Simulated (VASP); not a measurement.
# TiO2 (P4_2/mnm) in VASP: single point with r2SCAN

Aim: the single point of TiO2 with r2SCAN.

All numbers are computed with VASP 6.6.1; they aren't measurements. Logs are shortened: lines on timing, memory, paths and dates and some standing lists are left out, and cuts for length are marked.

### 1 The cell of the first run

It takes space group P4_2/mnm (No. 136, tetragonal). The conventional cell has a = 4.597 Å, b = 4.597 Å, c = 2.954 Å, α = 90.00°, β = 90.00°, γ = 90.00°. Within 2.6 Å of Ti (site symmetry mmm) lie 6 O at 1.95 to 1.98 Å. O (site symmetry m2m) has 3 Ti at 1.95 to 1.98 Å and 1 O at 2.54 Å within 2.6 Å.

### 2 Single point, r2SCAN

The input, POSCAR:

```
TiO2
1.0
    4.5973758779      0.0000000000      0.0000000000
    0.0000000000      4.5973758779      0.0000000000
    0.0000000000      0.0000000000      2.9542189358
Ti O
2 4
Direct
    0.0000000000      0.0000000000      0.0000000000
    0.5000000000      0.5000000000      0.5000000000
    0.3046076802      0.3046076802      0.0000000000
    0.6953923198      0.6953923198      0.0000000000
    0.1953923198      0.8046076802      0.5000000000
    0.8046076802      0.1953923198      0.5000000000
```

The input, INCAR.step1:

```
SYSTEM = TiO2
ALGO     = Normal         ! electronic algorithm
EDIFF    = 1E-5           ! SCF threshold, eV
ENCUT    = 660            ! plane-wave cutoff, eV
GGA      = PE             ! functional
GGA_COMPAT= .FALSE.      
ISMEAR   = 0              ! smearing method
LASPH    = .TRUE.         ! aspherical terms in the spheres
LCHARG   = .FALSE.        ! write CHGCAR
LREAL    = .FALSE.        ! projectors in reciprocal space
LWAVE    = .TRUE.         ! write WAVECAR
NBANDS   = 33             ! bands
NELM     = 120            ! most SCF steps
PREC     = Accurate       ! precision mode
SIGMA    = 0.02           ! smearing width, eV
```

The input, INCAR.step2:

```
SYSTEM = TiO2
ALGO     = Normal         ! electronic algorithm
EDIFF    = 1E-6           ! SCF threshold, eV
ENCUT    = 660            ! plane-wave cutoff, eV
GGA_COMPAT= .FALSE.      
ISIF     = 2              ! what is computed and relaxed
ISMEAR   = 0              ! smearing method
ISTART   = 1            
LASPH    = .TRUE.         ! aspherical terms in the spheres
LCHARG   = .FALSE.        ! write CHGCAR
LMIXTAU  = .TRUE.       
LREAL    = .FALSE.        ! projectors in reciprocal space
LWAVE    = .FALSE.        ! write WAVECAR
METAGGA  = R2SCAN         ! meta-GGA
NBANDS   = 33             ! bands
NELM     = 120            ! most SCF steps
PREC     = Accurate       ! precision mode
SIGMA    = 0.02           ! smearing width, eV
```

The input, KPOINTS:

```
k-points
0
G
  6 6 10
  0 0 0
```

Potentials or basis: VASP PAW PBE potentials, release 64 (Ti_sv, O).

The run is started by

```bash
> cat potpaw_PBE.64/Ti_sv/POTCAR potpaw_PBE.64/O/POTCAR > POTCAR
> cp INCAR.step1 INCAR
> mpirun -np 1 vasp_std > vasp.out
> cp INCAR.step2 INCAR
> mpirun -np 1 vasp_std > vasp.out
```

OUTCAR:

```text
SYSTEM = TiO2
   EDIFF = 1E-6
   ENCUT = 660
   ISIF = 2
   ISMEAR = 0
   ISTART = 1
   LASPH = .TRUE.
   LREAL = .FALSE.
   METAGGA = R2SCAN
   NELM = 120
   PREC = Accurate

 ion  position               nearest neighbor table
   1  0.000  0.000  0.000-   5 1.95   6 1.95   5 1.95   6 1.95   3 1.98   4 1.98
   2  0.500  0.500  0.500-   3 1.95   4 1.95   3 1.95   4 1.95   5 1.98   6 1.98
   3  0.305  0.305  0.000-   2 1.95   2 1.95   1 1.98
   4  0.695  0.695  0.000-   2 1.95   2 1.95   1 1.98
   5  0.195  0.805  0.500-   1 1.95   1 1.95   2 1.98
   6  0.805  0.195  0.500-   1 1.95   1 1.95   2 1.98

  LATTYP: Found a simple tetragonal cell.
 ALAT       =     4.5973758779
 C/A-ratio  =     0.6425880794

  Lattice vectors:

 A1 = (   4.5973758779,   0.0000000000,   0.0000000000)
 A2 = (   0.0000000000,   4.5973758779,   0.0000000000)
 A3 = (   0.0000000000,   0.0000000000,   2.9542189358)

Analysis of symmetry for initial positions (statically):
=====================================================================
 Subroutine PRICEL returns:
 Original cell was already a primitive cell.

 Routine SETGRP: Setting up the symmetry group for a
 simple tetragonal supercell.

 Subroutine GETGRP returns: Found 16 space group operations
 (whereof  8 operations were pure point group operations)
 out of a pool of 16 trial point group operations.

The static configuration has the point symmetry D_2h.
 The point group associated with its full space group is D_4h.

Analysis of symmetry for dynamics (positions and initial velocities):
=====================================================================
 Subroutine PRICEL returns:
 Original cell was already a primitive cell.

 Routine SETGRP: Setting up the symmetry group for a
 simple tetragonal supercell.

 Subroutine GETGRP returns: Found 16 space group operations
 (whereof  8 operations were pure point group operations)
 out of a pool of 16 trial point group operations.

The dynamic configuration has the point symmetry D_2h.
 The point group associated with its full space group is D_4h.

 Subroutine INISYM returns: Found 16 space group operations
 (whereof  8 operations are pure point group operations),
 and found     1 'primitive' translations

----------------------------------------------------------------------------------------

                                     Primitive cell

  volume of cell :      62.4400

  direct lattice vectors                    reciprocal lattice vectors
     4.597375878  0.000000000  0.000000000     0.217515388  0.000000000  0.000000000
     0.000000000  4.597375878  0.000000000     0.000000000  0.217515388  0.000000000
     0.000000000  0.000000000  2.954218936     0.000000000  0.000000000  0.338498947

  length of vectors
     4.597375878  4.597375878  2.954218936     0.217515388  0.217515388  0.338498947

  position of ions in fractional coordinates (direct lattice)
     0.000000000  0.000000000  0.000000000
     0.500000000  0.500000000  0.500000000
     0.304607680  0.304607680  0.000000000
     0.695392320  0.695392320  0.000000000
     0.195392320  0.804607680  0.500000000
     0.804607680  0.195392320  0.500000000

  ion indices of the primitive-cell ions
   primitive index   ion index
                 1           1
                 2           2
                 3           3
                 4           4
                 5           5
                 6           6

----------------------------------------------------------------------------------------

 KPOINTS: k-points

Automatic generation of k-mesh.
 Grid dimensions read from file:
 generate k-points for:    6    6   10

 Generating k-lattice:

  Cartesian coordinates                     Fractional coordinates (reciprocal lattice)
     0.036252565  0.000000000  0.000000000     0.166666667  0.000000000  0.000000000
     0.000000000  0.036252565  0.000000000     0.000000000  0.166666667  0.000000000
     0.000000000  0.000000000  0.033849895     0.000000000  0.000000000  0.100000000

  Length of vectors
     0.036252565  0.036252565  0.033849895

  Shift w.r.t. Gamma in fractional coordinates (k-lattice)
     0.000000000  0.000000000  0.000000000

 Subroutine IBZKPT returns following result:
 ===========================================

 Found     60 irreducible k-points:

 Following reciprocal coordinates:
            Coordinates               Weight
  0.000000  0.000000  0.000000      1.000000
  0.166667  0.000000  0.000000      4.000000
  0.333333  0.000000  0.000000      4.000000
  0.500000  0.000000  0.000000      2.000000
  0.166667  0.166667  0.000000      4.000000
  0.333333  0.166667  0.000000      8.000000
[... 16 lines left out ...]
  0.333333  0.000000  0.200000      8.000000
  0.500000  0.000000  0.200000      4.000000
 [... further k-points ...]
   k-points           NKPTS =     60   k-points in BZ     NKDIM =     60   number of bands    NBANDS=     33
   number of dos      NEDOS =    301   number of ions     NIONS =      6
   total plane-waves  NPLWV =  44800
   dimension x,y,z NGX =    40 NGY =   40 NGZ =   28
   dimension x,y,z NGXF=    80 NGYF=   80 NGZF=   56
   ions per type =               2   4
   NGX,Y,Z   is equivalent  to a cutoff of  14.46, 14.46, 15.76 a.u.
   NGXF,Y,Z  is equivalent  to a cutoff of  28.93, 28.93, 31.51 a.u.
 SYSTEM =  TiO2
   PREC   = accura    normal or accurate (medium, high low for compatibility)
   ISTART =      1    job   : 0-new  1-cont  2-samecut
   ICHARG =      0    charge: 1-file 2-atom 10-const
   ISPIN  =      1    spin polarized calculation?
   LNONCOLLINEAR =      F non collinear calculations
   LSORBIT =      F    spin-orbit coupling
   LASPH  =      T    aspherical Exc in radial PAW
   ENCUT  =  660.0 eV  48.51 Ry    6.96 a.u.   9.63  9.63  6.19*2*pi/ulx,y,z
   NELM   =    120;   NELMIN=  2; NELMDL=  0     # of ELM steps
   EDIFF  = 0.1E-05   stopping-criterion for ELM
   LREAL  =      F    real-space projection
   EDIFFG = 0.1E-04   stopping-criterion for IOM
   NSW    =      0    number of steps for IOM
   IBRION =     -1    ionic relax: 0-MD 1-quasi-New 2-CG
   NFREE  =      0    steps in history (QN), initial steepest desc. (CG)
   ISIF   =      2    stress and relaxation
   ISYM   =      2    0-nonsym 1-usesym 2-fastsym
   POTIM  = 0.5000    time-step for ionic-motion
   TEBEG  =    0.0;   TEEND  =   0.0 temperature during run
   PSTRESS=    0.0 pullay stress
   NELECT =      48.0000    total number of electrons
   NUPDOWN=      -1.0000    fix difference up-down
   EMIN   =  10.00;   EMAX   =-10.00  energy-range for DOS
   EFERMI =   0.00;   METHOD = LEGACY
   ISMEAR =     0;   SIGMA  =   0.02  broadening in eV -4-tet -1-fermi 0-gaus
   EFERMI_NEDOS =   21; number of points for ismear=-14 and -15
   IALGO  =     38    algorithm
   IMIX   =      4    mixing-type and parameters
     AMIX     =   0.40;   BMIX     =  1.00
     AMIX_MAG =   1.60;   BMIX_MAG =  1.00
  volume/ion in A,a.u.               =      10.41        70.23
  Fermi-wavevector in a.u.,A,eV,Ry     =   1.499688  2.834000 30.600388  2.249065
  Thomas-Fermi vector in A             =   2.611286
   LORBIT       =      0    0 simple, 1 ext, 2 COOP (PROOUT), +10 PAW based schemes
   METAGGA = R2SCAN    functional components
   LHFCALC =     F    Hartree Fock is set to
   AEXX    =    0.0000 exact exchange contribution
   IVDW    =     0    specifies the selected vdW correction
   LEPSILON=     F    determine dielectric tensor
   LRPA    =     F    only Hartree local field effects (RPA)
 non-spin polarized calculation
 Gauss-broadening in eV      SIGMA  =   0.02
  energy-cutoff  :      660.00
  volume of cell :       62.44
 maximum number of plane-waves:      2441
 NGX is ok and might be reduce to    40
   NGX = 19   NGY = 19   NGZ = 13

 number of electron      48.0000000 magnetization

 Free energy of the ion-electron system (eV)
  ---------------------------------------------------
  ext. energy  EPLUGINS =         0.00000000
  ---------------------------------------------------
  free energy    TOTEN  =       -69.81589190 eV

  energy without entropy =      -69.81589190  energy(sigma->0) =      -69.81589190

 E-fermi :   4.6898     XC(G=0): -12.1526

 val. band max:        4.5355741307   @ k =   0.0000   0.0000   0.0000
 cond. band min:       6.7638740624   @ k =   0.0000   0.0000   0.0000
 fundamental gap:      2.2282999317
 Fermi energy:         4.6898334983

 k-point     1 :       0.0000    0.0000    0.0000
  band No.  band energies     occupation
      1     -54.6085      2.00000
      2     -54.5907      2.00000
      3     -29.8751      2.00000
      4     -29.8751      2.00000
      5     -29.6972      2.00000
      6     -29.6972      2.00000
[... 25 lines left out ...]
     32      11.5170      0.00000
     33      11.5170      0.00000

 k-point     2 :       0.1667    0.0000    0.0000
  band No.  band energies     occupation
      1     -54.6073      2.00000
      2     -54.5919      2.00000
      3     -29.8656      2.00000
      4     -29.8648      2.00000
      5     -29.7087      2.00000
      6     -29.7078      2.00000
[... 25 lines left out ...]
     32      11.4187      0.00000
     33      11.4392      0.00000

 k-point     3 :       0.3333    0.0000    0.0000
  band No.  band energies     occupation
      1     -54.6040      2.00000
      2     -54.5951      2.00000
      3     -29.8404      2.00000
      4     -29.8382      2.00000
      5     -29.7374      2.00000
      6     -29.7352      2.00000
[... 25 lines left out ...]
     32      11.2210      0.00000
     33      11.2607      0.00000

 k-point     4 :       0.5000    0.0000    0.0000
  band No.  band energies     occupation
      1     -54.5996      2.00000
      2     -54.5996      2.00000
      3     -29.8184      2.00000
      4     -29.8184      2.00000
      5     -29.7583      2.00000
      6     -29.7583      2.00000
[... 673 lines left out ...]
     32      10.8034      0.00000
     33      11.0055      0.00000

 k-point    23 :       0.3333    0.0000    0.2000
  band No.  band energies     occupation
      1     -54.5889      2.00000
      2     -54.5817      2.00000
      3     -29.8406      2.00000
      4     -29.8197      2.00000
      5     -29.7947      2.00000
      6     -29.7799      2.00000
[... 25 lines left out ...]
     32      10.3967      0.00000
     33      11.0131      0.00000

 k-point    24 :       0.5000    0.0000    0.2000
  band No.  band energies     occupation
      1     -54.5853      2.00000
      2     -54.5853      2.00000
      3     -29.8320      2.00000
      4     -29.8320      2.00000
      5     -29.7752      2.00000
      6     -29.7752      2.00000
[... 25 lines left out ...]
     32      10.1952      0.00000
     33      11.4195      0.00000

 [... further k-points ...]

------------------------ aborting loop because EDIFF is reached ----------------------------------------

  FORCE on cell =-STRESS in cart. coord.  units (eV):
  Direction    XX          YY          ZZ          XY          YZ          ZX
  --------------------------------------------------------------------------------------
  -------------------------------------------------------------------------------------
  Total        0.2555330      0.2555330      0.5032794     -0.0000000      0.0000000      0.0000000
  in kB        6.5568441      6.5568441     12.9138896     -0.0000000      0.0000000      0.0000000
  external PRESSURE =       8.6758593 kB  Pullay stress =       0.0000000 kB

 VOLUME and BASIS-vectors are now :
 -----------------------------------------------------------------------------
  energy-cutoff  :      660.00
  volume of cell :       62.44
      direct lattice vectors                 reciprocal lattice vectors
     4.597375878  0.000000000  0.000000000     0.217515388  0.000000000  0.000000000
     0.000000000  4.597375878  0.000000000     0.000000000  0.217515388  0.000000000
     0.000000000  0.000000000  2.954218936     0.000000000  0.000000000  0.338498947

 POSITION                                       TOTAL-FORCE (eV/Angst)
 -----------------------------------------------------------------------------------
      0.00000      0.00000      0.00000         0.000000      0.000000     -0.000000
      2.29869      2.29869      1.47711         0.000000      0.000000     -0.000000
      1.40040      1.40040      0.00000        -0.018298     -0.018298      0.000000
      3.19698      3.19698      0.00000         0.018298      0.018298     -0.000000
      0.89829      3.69908      1.47711         0.018298     -0.018298     -0.000000
      3.69908      0.89829      1.47711        -0.018298      0.018298     -0.000000
 -----------------------------------------------------------------------------------
    total drift:                               -0.000000      0.000000     -0.000000

  FREE ENERGIE OF THE ION-ELECTRON SYSTEM (eV)
  ---------------------------------------------------
  free  energy   TOTEN  =       -69.8158918951 eV

  energy  without entropy=      -69.8158918951  energy(sigma->0) =      -69.81589190
```

It took 20 min on 1 thread of Oxide Virtual Turin-like, shared host; peak memory 0.27 GiB.

What came out:

- Free energy: -69.8159 eV
- Pressure: 0.9 GPa
- Largest force: 0.026 eV/Å
- Band gap on the k mesh: 2.23 eV

Forces on the atoms (eV/Å):
```
Ti   0.000  0.000  0.000
Ti   0.000  0.000  0.000
O   -0.018 -0.018  0.000
O    0.018  0.018  0.000
O    0.018 -0.018  0.000
O   -0.018  0.018  0.000
```

Stress tensor (GPa, compression positive):
```
0.66 0.00 0.00
0.00 0.66 0.00
0.00 0.00 1.29
```

Levels at points of the mesh, in eV from the valence-band top:
| k point | band 21 | band 22 | band 23 | band 24 | band 25 | band 26 | band 27 | band 28 |
| --- | --- | --- | --- | --- | --- | --- | --- | --- |
| (0.00, 0.00, 0.00) | -0.76 | -0.49 | -0.49 | 0.00 | 2.23 | 2.55 | 2.79 | 2.88 |
| (0.50, 0.00, 0.00) | -1.70 | -1.70 | -0.77 | -0.77 | 2.92 | 2.92 | 3.41 | 3.41 |
| (0.50, 0.50, 0.00) | -1.38 | -1.38 | -1.13 | -1.13 | 2.27 | 2.27 | 2.90 | 2.90 |
| (0.00, 0.00, 0.50) | -2.40 | -2.40 | -1.48 | -1.48 | 3.33 | 3.33 | 3.59 | 3.59 |
| (0.50, 0.00, 0.50) | -2.07 | -2.07 | -1.09 | -1.09 | 2.29 | 2.29 | 3.61 | 3.61 |
| (0.50, 0.50, 0.50) | -1.31 | -1.31 | -0.72 | -0.72 | 2.97 | 2.97 | 3.60 | 3.60 |

Caveat: the PAW data sets were made with another functional, which shifts forces and pressure a little. A k mesh can miss the band edges.
